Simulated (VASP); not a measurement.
Here is a VASP 6.6.1 calculation.

The input INCAR:

```
  ALGO = Normal
  EDIFF = 1E-6
  ENCUT = 600
  GGA = PS
  GGA_COMPAT = F
  ISIF = 2
  ISMEAR = 0
  LASPH = T
  LCHARG = T
  LELF = T
  LREAL = F
  LVHAR = T
  LWAVE = F
  NBANDS = 12
  NELM = 120
  PREC = Accurate
  SIGMA = 0.1
```

KPOINTS

```
k-points
0
Gamma
  8 8 6
```

File POSCAR:

```
Be
1.0
    1.2552087572     -3.9817800455      0.0000000000
    1.2552087572      3.9817800455      0.0000000000
    0.0000000000      0.0000000000      3.3219422094
Be
4
Direct
    0.0980000000      0.9020000000      0.9100000000
    0.5980000000      0.4020000000      0.5900000000
    0.9020000000      0.0980000000      0.0900000000
    0.4020000000      0.5980000000      0.4100000000
```

Potentials or basis: VASP PAW PBE potentials, release 64 (Be).

Command:

```sh
$ cat potpaw_PBE.64/Be/POTCAR > POTCAR
$ mpirun -np 1 vasp_std > vasp.out
```

What does it give for the pressure?

57.4 GPa.

What does it give for the largest force?

8.106 eV/Å.

Predict the band gap on the k mesh.

zero (bands 4 and 5 overlap by 2.15 eV).

Forces in eV/Å, atoms in the order of the input:
```
Be   0.000 -5.160  6.252
Be   0.000 -5.160 -6.252
Be   0.000  5.160 -6.252
Be   0.000  5.160  6.252
```

Caveat: the stress differs along the axes, from 46 to 69 GPa; the PAW data sets were made with another functional, which shifts forces and pressure a little.

The PBEsol single point behind this (4 atoms in its input) took 76 s on one MPI rank of Intel Xeon 8259CL. The host was shared, so the time is rough.
